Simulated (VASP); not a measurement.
# AlNi3 (Pm-3m) in VASP: notebook

The runs below take AlNi3 through single point, with RPBE+D3(BJ), PBEsol+D4, RPBE+D4.

Program: VASP 6.6.1. These are calculated values, not measurements. Logs are shortened: lines on timing, memory, paths and dates and some standing lists are left out, and cuts for length are marked.

**1. The cell of the first run**

It takes space group Pm-3m (No. 221, cubic). The conventional cell has a = 3.404 Å, b = 3.404 Å, c = 3.404 Å, α = 90.00°, β = 90.00°, γ = 90.00°. Within 3.2 Å of Ni (site symmetry 4/mmm) lie 8 Ni at 2.41 Å and 4 Al at 2.41 Å. Al (site symmetry m-3m) has 12 Ni at 2.41 Å within 3.2 Å.

**2. Single point, RPBE+D3(BJ), collinear spin, ferromagnetic start**

File INCAR:

```
SYSTEM = AlNi3
PREC     = Accurate       ! precision mode
ENCUT    = 520            ! plane-wave cutoff, eV
EDIFF    = 1E-7           ! SCF threshold, eV
ISMEAR   = -1             ! smearing method
SIGMA    = 0.05           ! smearing width, eV
LREAL    = .FALSE.        ! projectors in reciprocal space
LASPH    = .TRUE.         ! aspherical terms in the spheres
NELM     = 150            ! most SCF steps
ALGO     = Normal         ! electronic algorithm
ISIF     = 2              ! what is computed and relaxed
LWAVE    = .FALSE.        ! write WAVECAR
LCHARG   = .FALSE.        ! write CHGCAR
ISPIN    = 2              ! spin polarisation
MAGMOM   = 1 1 1 0        ! initial moments
LORBIT   = 11             ! projections on sites
LMAXMIX  = 4              ! l up to which the mixer works
GGA      = RP             ! functional
IVDW     = 12             ! dispersion correction
NBANDS   = 28             ! bands
```

File KPOINTS:

```
Automatic mesh
0
G
  8 8 8
  0 0 0
```

File POSCAR:

```
AlNi3
1.0
    3.4038820063      0.0000000000      0.0000000000
    0.0000000000      3.4038820063      0.0000000000
    0.0000000000      0.0000000000      3.4038820063
Ni Al
3 1
Direct
    0.5000000000      0.5000000000      0.0000000000
    0.5000000000      0.0000000000      0.5000000000
    0.0000000000      0.5000000000      0.5000000000
    0.0000000000      0.0000000000      0.0000000000
```

Potentials or basis: VASP PAW PBE potentials, release 64 (Ni, Al).

The run is started by

```
> cat potpaw_PBE.64/Ni/POTCAR potpaw_PBE.64/Al/POTCAR > POTCAR
> mpirun -np 1 vasp_std > vasp.out
```

OUTCAR:

```text
SYSTEM = AlNi3
   PREC = Accurate
   ENCUT = 520
   EDIFF = 1E-7
   ISMEAR = -1
   LREAL = .FALSE.
   LASPH = .TRUE.
   NELM = 150
   ISIF = 2
   ISPIN = 2
   LORBIT = 11
   GGA = RP
   IVDW = 12
 IVDW          = 12

 ion  position               nearest neighbor table
   1  0.500  0.500  0.000-   2 2.41   3 2.41   4 2.41   2 2.41   3 2.41   2 2.41   4 2.41   2 2.41
                             3 2.41   4 2.41   3 2.41   4 2.41
   2  0.500  0.000  0.500-   1 2.41   3 2.41   4 2.41   1 2.41   4 2.41   1 2.41   3 2.41   1 2.41
                             3 2.41   4 2.41   4 2.41   3 2.41
   3  0.000  0.500  0.500-   1 2.41   2 2.41   4 2.41   1 2.41   4 2.41   2 2.41   4 2.41   4 2.41
                             1 2.41   2 2.41   1 2.41   2 2.41
   4  0.000  0.000  0.000-   1 2.41   2 2.41   3 2.41   2 2.41   3 2.41   1 2.41   3 2.41   3 2.41
                             1 2.41   2 2.41   2 2.41   1 2.41

  LATTYP: Found a simple cubic cell.
 ALAT       =     3.4038820063

  Lattice vectors:

 A1 = (   3.4038820063,   0.0000000000,   0.0000000000)
 A2 = (   0.0000000000,   3.4038820063,   0.0000000000)
 A3 = (   0.0000000000,   0.0000000000,   3.4038820063)

Analysis of symmetry for initial positions (statically):
=====================================================================
 Subroutine PRICEL returns:
 Original cell was already a primitive cell.

 Routine SETGRP: Setting up the symmetry group for a
 simple cubic supercell.

 Subroutine GETGRP returns: Found 48 space group operations
 (whereof 48 operations were pure point group operations)
 out of a pool of 48 trial point group operations.

The static configuration has the point symmetry O_h .

Analysis of symmetry for dynamics (positions and initial velocities):
=====================================================================
 Subroutine PRICEL returns:
 Original cell was already a primitive cell.

 Routine SETGRP: Setting up the symmetry group for a
 simple cubic supercell.

 Subroutine GETGRP returns: Found 48 space group operations
 (whereof 48 operations were pure point group operations)
 out of a pool of 48 trial point group operations.

The dynamic configuration has the point symmetry O_h .

Analysis of structural, dynamic, and magnetic symmetry:
=====================================================================
 Subroutine PRICEL returns:
 Original cell was already a primitive cell.

 Routine SETGRP: Setting up the symmetry group for a
 simple cubic supercell.

 Subroutine GETGRP returns: Found 48 space group operations
 (whereof 48 operations were pure point group operations)
 out of a pool of 48 trial point group operations.

The overall configuration has the point symmetry O_h .

 Subroutine INISYM returns: Found 48 space group operations
 (whereof 48 operations are pure point group operations),
 and found     1 'primitive' translations

----------------------------------------------------------------------------------------

                                     Primitive cell

  volume of cell :      39.4388

  direct lattice vectors                    reciprocal lattice vectors
     3.403882006  0.000000000  0.000000000     0.293782216  0.000000000  0.000000000
     0.000000000  3.403882006  0.000000000     0.000000000  0.293782216  0.000000000
     0.000000000  0.000000000  3.403882006     0.000000000  0.000000000  0.293782216

  length of vectors
     3.403882006  3.403882006  3.403882006     0.293782216  0.293782216  0.293782216

  position of ions in fractional coordinates (direct lattice)
     0.500000000  0.500000000  0.000000000
     0.500000000  0.000000000  0.500000000
     0.000000000  0.500000000  0.500000000
     0.000000000  0.000000000  0.000000000

  ion indices of the primitive-cell ions
   primitive index   ion index
                 1           1
                 2           2
                 3           3
                 4           4

----------------------------------------------------------------------------------------

 KPOINTS: Automatic mesh

Automatic generation of k-mesh.
 Grid dimensions read from file:
 generate k-points for:    8    8    8

 Generating k-lattice:

  Cartesian coordinates                     Fractional coordinates (reciprocal lattice)
     0.036722777  0.000000000  0.000000000     0.125000000  0.000000000  0.000000000
     0.000000000  0.036722777  0.000000000     0.000000000  0.125000000  0.000000000
     0.000000000  0.000000000  0.036722777     0.000000000  0.000000000  0.125000000

  Length of vectors
     0.036722777  0.036722777  0.036722777

  Shift w.r.t. Gamma in fractional coordinates (k-lattice)
     0.000000000  0.000000000  0.000000000

 Subroutine IBZKPT returns following result:
 ===========================================

 Found     35 irreducible k-points:

 Following reciprocal coordinates:
            Coordinates               Weight
  0.000000  0.000000  0.000000      1.000000
[... 58 lines left out ...]
 spin polarized calculation
  energy-cutoff  :      520.00
  volume of cell :       39.44
 maximum number of plane-waves:      1080
 NGX is ok and might be reduce to    28

 number of electron      33.0000016 magnetization       0.5762053

 Free energy of the ion-electron system (eV)
  ---------------------------------------------------
  ext. energy  EPLUGINS =         0.00000000
  ---------------------------------------------------
  free energy    TOTEN  =       -19.28202460 eV

  energy without entropy =      -19.25328359  energy(sigma->0) =      -19.26765410

 E-fermi :  11.5676     XC(G=0): -13.3246

 val. band max:       11.5564458160   @ k =   0.3750   0.2500   0.1250
 cond. band min:      11.5710536154   @ k =   0.0000   0.0000   0.0000
 fundamental gap:      0.0146077995
 Fermi energy:        11.5675966788

 spin component 1

 k-point     1 :       0.0000    0.0000    0.0000
  band No.  band energies     occupation
      1       0.6690      1.00000
      2       6.4415      1.00000
      3       7.2127      1.00000
      4       7.2127      1.00000
      5       7.6511      1.00000
      6       7.6511      1.00000
[... 20 lines left out ...]
     27      26.8312      0.00000
     28      26.8312      0.00000

 k-point     2 :       0.1250    0.0000    0.0000
  band No.  band energies     occupation
      1       0.8795      1.00000
      2       6.5131      1.00000
      3       7.1024      1.00000
      4       7.3520      1.00000
      5       7.6918      1.00000
      6       7.6918      1.00000
[... 674 lines left out ...]
 k-point    24 :       0.5000    0.3750    0.1250
  band No.  band energies     occupation
      1       4.8925      1.00000
      2       5.7269      1.00000
      3       6.6390      1.00000
      4       7.8072      1.00000
      5       8.0653      1.00000
      6       8.4219      1.00000
[... 20 lines left out ...]
     27      27.4849      0.00000
     28      27.9565      0.00000

 [... further k-points ...]

 spin component 2

 k-point     1 :       0.0000    0.0000    0.0000
  band No.  band energies     occupation
      1       0.6408      1.00000
      2       6.5004      1.00000
      3       7.3341      1.00000
      4       7.3341      1.00000
      5       7.8838      1.00000
      6       7.8838      1.00000
[... 20 lines left out ...]
     27      26.8261      0.00000
     28      26.8261      0.00000

 k-point     2 :       0.1250    0.0000    0.0000
  band No.  band energies     occupation
      1       0.8513      1.00000
      2       6.5703      1.00000
      3       7.2102      1.00000
      4       7.4759      1.00000
      5       7.9179      1.00000
      6       7.9179      1.00000
[... 674 lines left out ...]
 k-point    24 :       0.5000    0.3750    0.1250
  band No.  band energies     occupation
      1       4.8794      1.00000
      2       5.7444      1.00000
      3       6.6993      1.00000
      4       7.9106      1.00000
      5       8.1484      1.00000
      6       8.6120      1.00000
[... 20 lines left out ...]
     27      27.4569      0.00000
     28      27.9757      0.00000

 [... further k-points ...]

------------------------ aborting loop because EDIFF is reached ----------------------------------------

 Edisp (eV)  -10.54174

 E8    (eV) :    -6.8016

  FORCE on cell =-STRESS in cart. coord.  units (eV):
  Direction    XX          YY          ZZ          XY          YZ          ZX
  --------------------------------------------------------------------------------------
  -------------------------------------------------------------------------------------
  Total      -0.07359    -0.07359    -0.07359     0.00000     0.00000    -0.00000
  in kB      -2.98959    -2.98959    -2.98959     0.00000     0.00000    -0.00000
  external pressure =       -2.99 kB  Pullay stress =        0.00 kB

 VOLUME and BASIS-vectors are now :
 -----------------------------------------------------------------------------
  energy-cutoff  :      520.00
  volume of cell :       39.44
      direct lattice vectors                 reciprocal lattice vectors
     3.403882006  0.000000000  0.000000000     0.293782216  0.000000000  0.000000000
     0.000000000  3.403882006  0.000000000     0.000000000  0.293782216  0.000000000
     0.000000000  0.000000000  3.403882006     0.000000000  0.000000000  0.293782216

 POSITION                                       TOTAL-FORCE (eV/Angst)
 -----------------------------------------------------------------------------------
      1.70194      1.70194      0.00000         0.000000      0.000000      0.000000
      1.70194      0.00000      1.70194         0.000000      0.000000      0.000000
      0.00000      1.70194      1.70194         0.000000      0.000000      0.000000
      0.00000      0.00000      0.00000         0.000000      0.000000      0.000000
 -----------------------------------------------------------------------------------
    total drift:                                0.000000      0.000000      0.000000

  FREE ENERGIE OF THE ION-ELECTRON SYSTEM (eV)
  ---------------------------------------------------
  free  energy   TOTEN  =       -29.8237689644 eV

  energy  without entropy=      -29.7950279479  energy(sigma->0) =      -29.80939846

 total charge

# of ion       s       p       d       tot
------------------------------------------
    1        0.556   0.651   8.452   9.659
    2        0.556   0.651   8.452   9.659
    3        0.556   0.651   8.452   9.659
    4        0.432   0.456   0.000   0.888
--------------------------------------------------
tot          2.102   2.409  25.355  29.866

 magnetization (x)

# of ion       s       p       d       tot
------------------------------------------
    1       -0.003  -0.009   0.214   0.202
    2       -0.003  -0.009   0.214   0.202
    3       -0.003  -0.009   0.214   0.202
    4       -0.001  -0.007   0.000  -0.008
--------------------------------------------------
tot         -0.009  -0.035   0.641   0.597
```

Wall time 55 s (1 thread of Intel Xeon 6975P-C (Granite Rapids), shared host); peak memory 0.21 GiB.

Results:

* Free energy: -29.8238 eV
* Pressure: -0.3 GPa
* Net moment: 0.58 μB per cell
* Site moments: Ni +0.20; Al -0.01 μB
* Valence electrons inside the program's atomic spheres: Ni 9.66; Al 0.89
* Dispersion energy per atom: -2.635 eV

Caveat: the dispersion term is far too large for a dense solid, which distorts pressure and volume; the PAW data sets were made with another functional, which shifts forces and pressure a little.

**3. Single point, PBEsol+D4, collinear spin, ferromagnetic start**

This run uses another cell than the first one, of 10.71 Å³/atom.

File INCAR:

```
SYSTEM = AlNi3
PREC = Accurate
ENCUT = 520
EDIFF = 1E-7
ISMEAR = -1
SIGMA = 0.05
LREAL = .False.
LASPH = .True.
NELM = 150
ALGO = Normal
ISIF = 2
LWAVE = .False.
LCHARG = .False.
ISPIN = 2
MAGMOM = 1 1 1 0
LORBIT = 11
LMAXMIX = 4
GGA = PS
IVDW = 13
NBANDS = 28
```

File KPOINTS:

```
Automatic mesh
0
Gamma
  8 8 8
  0 0 0
```

File POSCAR:

```
AlNi3
1.0
    3.4987933599      0.0000000000      0.0000000000
    0.0000000000      3.4987933599      0.0000000000
    0.0000000000      0.0000000000      3.4987933599
Ni Al
3 1
Direct
    0.5000000000      0.5000000000      0.0000000000
    0.5000000000      0.0000000000      0.5000000000
    0.0000000000      0.5000000000      0.5000000000
    0.0000000000      0.0000000000      0.0000000000
```

Potentials or basis: VASP PAW PBE potentials, release 64 (Ni, Al).

The run is started by

```
> cat potpaw_PBE.64/Ni/POTCAR potpaw_PBE.64/Al/POTCAR > POTCAR
> mpirun -np 1 vasp_std > vasp.out
```

It took 47 s on 1 thread of Intel Xeon 6975P-C (Granite Rapids), shared host; peak memory 0.21 GiB.

The run converged. Its results:

- Free energy: -25.3881 eV
- Pressure: 0.1 GPa
- Net moment: 0.60 μB per cell
- Site moments: Ni +0.21; Al -0.01 μB
- Valence electrons inside the program's atomic spheres: Ni 9.50; Al 0.82
- Dispersion energy per atom: -0.273 eV

Levels at points of the mesh, in eV from the Fermi level:
Spin up:
| k point | band 14 | band 15 | band 16 | band 17 | band 18 | band 19 | band 20 | band 21 |
| --- | --- | --- | --- | --- | --- | --- | --- | --- |
| (0.00, 0.00, 0.00) | 0.00 | 0.00 | 0.00 | 0.88 | 0.88 | 0.88 | 6.86 | 6.86 |
| (0.50, 0.00, 0.00) | -1.20 | -1.07 | -0.48 | 0.00 | 5.74 | 5.74 | 5.79 | 5.79 |
| (0.50, 0.50, 0.00) | -1.24 | -0.98 | -0.98 | -0.58 | 0.96 | 0.96 | 8.41 | 8.41 |
| (0.50, 0.50, 0.50) | -1.09 | -1.09 | -0.28 | -0.20 | -0.20 | -0.20 | 3.77 | 4.29 |
Spin down:
```
           k point  band 13  band 14  band 15  band 16  band 17  band 18  band 19  band 20
(0.00, 0.00, 0.00)     0.01     0.34     0.34     0.34     0.86     0.86     0.86     6.94
(0.50, 0.00, 0.00)    -1.00    -1.00    -0.87    -0.31     0.34     5.79     5.79     5.84
(0.50, 0.50, 0.00)    -1.19    -1.13    -0.82    -0.66    -0.46     1.19     1.19     8.45
(0.50, 0.50, 0.50)    -1.20    -0.94    -0.94    -0.29     0.10     0.10     0.10     3.85
```

Caveat: the PAW data sets were made with another functional, which shifts forces and pressure a little.

**4. Single point, RPBE+D4, collinear spin, ferromagnetic start**

This run uses another cell than the first one, of 10.90 Å³/atom.

File INCAR:

```
SYSTEM = AlNi3
PREC     = Accurate       ! precision mode
ENCUT    = 520            ! plane-wave cutoff, eV
EDIFF    = 1E-7           ! SCF threshold, eV
ISMEAR   = -1             ! smearing method
SIGMA    = 0.05           ! smearing width, eV
LREAL    = .False.        ! projectors in reciprocal space
LASPH    = .True.         ! aspherical terms in the spheres
NELM     = 150            ! most SCF steps
ALGO     = Normal         ! electronic algorithm
ISIF     = 2              ! what is computed and relaxed
LWAVE    = .False.        ! write WAVECAR
LCHARG   = .False.        ! write CHGCAR
ISPIN    = 2              ! spin polarisation
MAGMOM   = 1 1 1 0        ! initial moments
LORBIT   = 11             ! projections on sites
LMAXMIX  = 4              ! l up to which the mixer works
GGA      = RP             ! functional
IVDW     = 13             ! dispersion correction
NBANDS   = 28             ! bands
```

KPOINTS is that of step 3.

File POSCAR:

```
AlNi3
1.0
    3.5199022096      0.0000000000      0.0000000000
    0.0000000000      3.5199022096      0.0000000000
    0.0000000000      0.0000000000      3.5199022096
Ni Al
3 1
Direct
    0.5000000000      0.5000000000      0.0000000000
    0.5000000000      0.0000000000      0.5000000000
    0.0000000000      0.5000000000      0.5000000000
    0.0000000000      0.0000000000      0.0000000000
```

The run is started by

```
> cat potpaw_PBE.64/Ni/POTCAR potpaw_PBE.64/Al/POTCAR > POTCAR
> mpirun -np 1 vasp_std > vasp.out
```

Run time: 52 s. Hardware: 1 thread of Intel Xeon 6975P-C (Granite Rapids), shared host; peak memory 0.2 GiB.

Results (log left out):

```yaml
Free_energy: -23.6192 eV
Pressure: 0.0 GPa
Net_moment: 0.69 μB per cell
Site_moments: Ni +0.24; Al -0.01 μB
Valence_electrons_inside_the_program's_atomic_spheres: Ni 9.45; Al 0.82
Dispersion_energy_per_atom: -0.918 eV
```

Levels at points of the mesh, in eV from the Fermi level:
Spin up:
```csv
k point,band 15,band 16,band 17,band 18,band 19,band 20
"(0.00, 0.00, 0.00)",-0.07,-0.07,0.88,0.88,0.88,6.72
"(0.50, 0.00, 0.00)",-1.08,-0.52,-0.07,5.67,5.67,5.69
"(0.50, 0.50, 0.00)",-1.02,-1.00,-0.60,0.88,0.88,8.31
"(0.50, 0.50, 0.50)",-1.11,-0.26,-0.26,-0.26,-0.22,3.61
```
Spin down:
```csv
k point,band 12,band 13,band 14,band 15,band 16,band 17,band 18,band 19,band 20,band 21
"(0.00, 0.00, 0.00)",-0.42,0.01,0.36,0.36,0.36,0.84,0.84,0.84,6.81,6.81
"(0.50, 0.00, 0.00)",-1.07,-0.96,-0.96,-0.85,-0.34,0.36,5.72,5.72,5.73,5.73
"(0.50, 0.50, 0.00)",-1.18,-1.18,-1.13,-0.82,-0.61,-0.47,1.17,1.17,8.35,8.35
"(0.50, 0.50, 0.50)",-1.21,-1.21,-0.93,-0.93,-0.25,0.12,0.12,0.12,3.70,4.39
```

Caveat: the PAW data sets were made with another functional, which shifts forces and pressure a little.

**5. Overview**

```tsv
level	cell	gap on the mesh (eV)	pressure (GPa)	moment (μB)
RPBE+D3(BJ)	a = 3.404 Å, 4 atoms	none	-0.3	0.58
PBEsol+D4	a = 3.499 Å, 4 atoms	none	0.1	0.60
RPBE+D4	a = 3.520 Å, 4 atoms	none	0.0	0.69
```

Alike in all rows: task single point; potentials or basis VASP PAW PBE potentials, release 64 (Ni, Al); spin collinear, ferromagnetic start; k mesh 8 × 8 × 8; cutoff (eV) 520; smearing fermi-dirac 0.05 eV.

Caveats: the PAW data sets were made with another functional, which shifts forces and pressure a little; the dispersion term is far too large for a dense solid, which distorts pressure and volume (at least some runs).

Absolute energies hang on the potentials; compare differences alone.
